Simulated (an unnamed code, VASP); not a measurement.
CdTe: VASP beside the unnamed code

```
Cd Te
1.0
     0.00000    3.17978    3.17978
     3.24467   -0.06489    3.24467
     3.24467    3.24467   -0.06489
Cd Te
1 1
Direct
  0.00000 0.00000 0.00000
  0.75000 0.75000 0.75000
```

Change from the starting cell: strain -0.0400 x Voigt [0, 0, 0, 1, 0, 0], atoms carried along.

Alike in both runs: task single point; functional PBEsol; k mesh 8 × 8 × 8; occupations gaussian, width 0.05 eV; no spin polarisation.

|  | VASP | unnamed code |
| --- | --- | --- |
| version | VASP 6.6.1 | unnamed code |
| potentials or method | VASP PAW PBE potentials, release 64 (Cd, Te), cutoff 500 eV | scalar-relativistic, plane waves, PAW |
| valence electrons in the cell | 18 | 36 |

VASP gave:

```
gap on the k mesh at the Fermi level (eV)                     : 0.59
least direct gap on the mesh (eV)                             : 0.59
pressure (GPa)                                                : 0.3
traceless stress, the component that is largest in VASP (GPa) : 1.52
rms of the force components (eV/Å)                            : 0.137
```

**Question.** Which values does the unnamed code return?

**Answer.** gap on the k mesh at the Fermi level (eV): 0.59; least direct gap on the mesh (eV): 0.59; pressure (GPa): 0.1; traceless stress, the component that is largest in VASP (GPa): 1.50; rms of the force components (eV/Å): 0.133.

VASP's potentials were made for PBE, not for PBEsol. Atom by atom the forces differ by 0.004 eV/Å (rms over components). VASP's potentials hold 18 valence electrons a cell and the unnamed code's 36, so a difference there can come from the potentials and not from the codes.

Neither program's run includes spin-orbit coupling.

Time and hardware:

- unnamed code: 3.3 s of wall time on 1 thread of an AMD EPYC 9R45 (Zen 5), started by `dft run input.yaml --threads 1 --pin off --max-ram 2560MiB --backend cpu --events-out ev --progress --plain --runs-dir out`.

Each run was timed once on a shared host, so it is rough. A time includes anything else that the run computed. The unnamed code was a development build. These times show the scale of the cost.
